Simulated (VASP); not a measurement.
Input of a VASP 6.6.1 run:

Contents of POSCAR:

```
P
1.0
    4.6269987516      0.0000000000      0.0000000000
    0.0000000000      3.3037716467      0.0000000000
    0.0000000000      0.0000000000     27.8195791164
P
4
Direct
    0.0889205823      0.0000000000      0.3793418306
    0.4110794177      0.5000000000      0.3793418306
    0.5889205823      0.5000000000      0.3036303999
    0.9110794177      0.0000000000      0.3036303999
```

File INCAR.step1:

```
SYSTEM = P
ALGO = Normal
DIPOL = 0.5 0.5 0.341
EDIFF = 1E-5
EDIFFG = -0.005
ENCUT = 550
GGA = PE
GGA_COMPAT = .False.
IBRION = 2
IDIPOL = 3
ISIF = 3
ISMEAR = -1
LASPH = .True.
LATTICE_CONSTRAINTS = .TRUE. .TRUE. .FALSE.
LCHARG = .False.
LDIPOL = .True.
LREAL = .False.
LWAVE = .True.
NELM = 120
NELMDL = -8
NELMIN = 4
NSW = 100
PREC = Accurate
SIGMA = 0.02
```

The input INCAR.step2:

```
SYSTEM = P
ALGO = Normal
DIPOL = 0.5 0.5 0.341
EDIFF = 1E-7
EDIFFG = -0.005
ENCUT = 550
GGA_COMPAT = .False.
IBRION = 2
IDIPOL = 3
ISIF = 3
ISMEAR = -1
ISTART = 1
LASPH = .True.
LATTICE_CONSTRAINTS = .TRUE. .TRUE. .FALSE.
LCHARG = .False.
LDIPOL = .True.
LMIXTAU = .True.
LREAL = .False.
LWAVE = .False.
METAGGA = R2SCAN
NELM = 120
NELMIN = 4
NSW = 80
PREC = Accurate
SIGMA = 0.02
```

KPOINTS

```
k-points
0
Gamma
  6 8 1
  0 0 0
```

Potentials or basis: VASP PAW PBE potentials, release 64 (P).

Launch:

```console
$ cat potpaw_PBE.64/P/POTCAR > POTCAR
$ cp INCAR.step1 INCAR
$ mpirun -np 1 vasp_std > vasp.out
$ cp INCAR.step2 INCAR
$ mpirun -np 1 vasp_std > vasp.out
```

**Question.** Predict the space group after relaxing (to 0.1 Å).

**Answer.** Pmna (No. 53).

**Question.** Predict the relaxed cell.

**Answer.** a = 4.627 Å, b = 3.284 Å, c = 27.820 Å, α = 90.00°, β = 90.00°, γ = 90.00°.

The path:
```
step  energy change (eV)  largest force (eV/Å)  pressure (GPa)  volume (Å³)
   1              0.0000                0.3567           -0.37       425.27
   2             -0.0054                0.2790            0.27       414.44
   3             -0.0149                0.1176           -0.03       419.15
   4             -0.0168                0.0400            0.00       419.94
   5             -0.0171                0.0320            0.01       420.31
   6             -0.0174                0.0171            0.01       420.90
   7             -0.0177                0.0187            0.00       422.29
   8             -0.0178                0.0242           -0.02       423.11
   9             -0.0178                0.0071           -0.01       422.78
  10             -0.0178                0.0009            0.01       422.60
  11             -0.0178                0.0025            0.00       422.67
```

Caveat: the relaxation moved the vacuum too, so the length across it says nothing of the material; the PAW data sets were made with another functional, which shifts forces and pressure a little.

Time and hardware: the r2SCAN cell relaxation behind this (4 atoms in its input) took 84 min of wall time on one MPI rank of Intel Xeon Platinum 8559C (Emerald Rapids). The host was shared, so the time is rough.
